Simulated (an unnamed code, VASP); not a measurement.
**Two plane-wave programs on Ta3N**

File INCAR:

```
ALGO = Normal ; EDIFF = 1E-6
ENCUT = 520 ; GGA = PS
ISIF = 2 ; ISMEAR = 0
LASPH = T ; LCHARG = F
LREAL = F ; LWAVE = F
NBANDS = 27 ; NELM = 60
PREC = Accurate ; SIGMA = 0.15
```

KPOINTS

```
k-points
0
Gamma
  18 18 8
```

The input POSCAR:

```
Ta3N
1.0
    2.7604642176      0.0000000000      0.0000000000
   -1.3802321088      2.3906321387      0.0000000000
    0.0000000000      0.0000000000      7.1519281125
Ta N
3 1
Direct
    0.0000000000      0.0000000000      0.5000000000
    0.3333333333      0.6666666667      0.1725859884
    0.6666666667      0.3333333333      0.8274140116
    0.0000000000      0.0000000000      0.0000000000
```

Input for the unnamed code:

```yaml
crystal:
  lattice:
    - [2.7604642176, 0.0, 0.0]
    - [-1.3802321088, 2.3906321387, 0.0]
    - [0.0, 0.0, 7.1519281125]
  atoms:
    - { symbol: Ta, position: [0.0, 0.0, 0.5] }
    - { symbol: Ta, position: [0.3333333333, 0.6666666667, 0.1725859884] }
    - { symbol: Ta, position: [0.6666666667, 0.3333333333, 0.8274140116] }
    - { symbol: "N", position: [0.0, 0.0, 0.0] }
basis:
  ecutwfc: 420
kpoints:
  mp_grid: { grid: [18, 18, 8] }
hamiltonian:
  xc: pbesol
scf:
  occupations: { method: gaussian, width: 0.15 }
output:
  forces: true
  stress: true
  eigenvalues: true
```

Change from the starting cell: strain -0.080 along x and y, -0.040 along z, atoms carried along.

Alike in both runs: task single point; functional PBEsol; k mesh 18 × 18 × 8; occupations gaussian, width 0.15 eV; no spin polarisation.

|  | VASP | unnamed code |
| --- | --- | --- |
| version | VASP 6.6.1 | unnamed code |
| potentials or method | VASP PAW PBE potentials, release 64 (Ta_pv, N) | scalar-relativistic, plane waves, PAW |
| plane-wave cutoff (eV) | 520 | 420 |
| valence electrons in the cell | 38 | 44 |

```tsv
	VASP	unnamed code	unnamed code less VASP
gap on the k mesh at the Fermi level (eV)	none	none	-
pressure (GPa)	85.3	83.6	-1.67
traceless stress, the component that is largest in VASP (GPa)	-5.25	-5.29	-0.031
rms of the force components (eV/Å)	1.204	1.150	-0.0546
```

VASP's potentials were made for PBE, not for PBEsol. Atom by atom the forces differ by 0.055 eV/Å (rms over components). A gap of «none» marks a metal or a gap that the smearing closes. Both programs put the cell under a high pressure, so it lies far from rest at this level. VASP's potentials hold 38 valence electrons a cell and the unnamed code's 44, so a difference there can come from the potentials and not from the codes.

Neither program's run includes spin-orbit coupling. Noted on VASP's run: the cell as given lies far from equilibrium.

Run times:

- unnamed code: 7.9 s of wall time on 2 threads of an Intel Xeon at 2.7 GHz, started by `dft run input.yaml --threads 2 --pin off --max-ram 5120MiB --backend cpu --events-out ev --progress --plain --runs-dir out`.

Each run was timed once on a shared host, so it is rough. A run may also have computed things that aren't shown. The unnamed code was a development build.
